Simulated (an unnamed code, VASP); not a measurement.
**Co: VASP beside the unnamed code**

```
Co
1.0
     0.00000    2.57234    2.57234
     2.57234    0.00000    2.57234
     2.57234    2.57234    0.00000
Co
2
Direct
  0.12500 0.12500 0.12500
  0.87500 0.87500 0.87500
```

Alike in both runs: task single point; functional PBE; k mesh 12 × 12 × 12; occupations fermi-dirac, width 0.05 eV; collinear spin.

|  | VASP | unnamed code |
| --- | --- | --- |
| version | VASP 6.6.1 | unnamed code |
| potentials or method | VASP PAW PBE potentials, release 64 (Co) | plane waves (420 eV) with PAW, scalar-relativistic |
| plane-wave cutoff (eV) | 520 | 420 |
| valence electrons in the cell | 18 | 34 |

```csv
,VASP,unnamed code,unnamed code less VASP
pressure (GPa),-4.1,-3.6,+0.47
net moment per atom (μB),1.74,1.74,+0.005
size of the moment on the site where the two differ most (μB),1.74,1.77,+0.030
```

Site moments also hang on the region over which each program counts them. VASP's potentials hold 18 valence electrons a cell and the unnamed code's 34, so a difference there can come from the potentials and not from the codes.

Time and hardware:

- unnamed code: 16 s of wall time on 1 thread of an Intel Xeon Platinum 8259CL (Skylake/Cascade Lake), started by `dft run input.yaml --threads 1 --pin off --max-ram 3584MiB --backend cpu --events-out ev --progress --plain --runs-dir out`.

Each run was timed once on a shared host, so it is rough. A run may also have computed things that aren't shown. The unnamed code was a development build. These times show the scale of the cost.
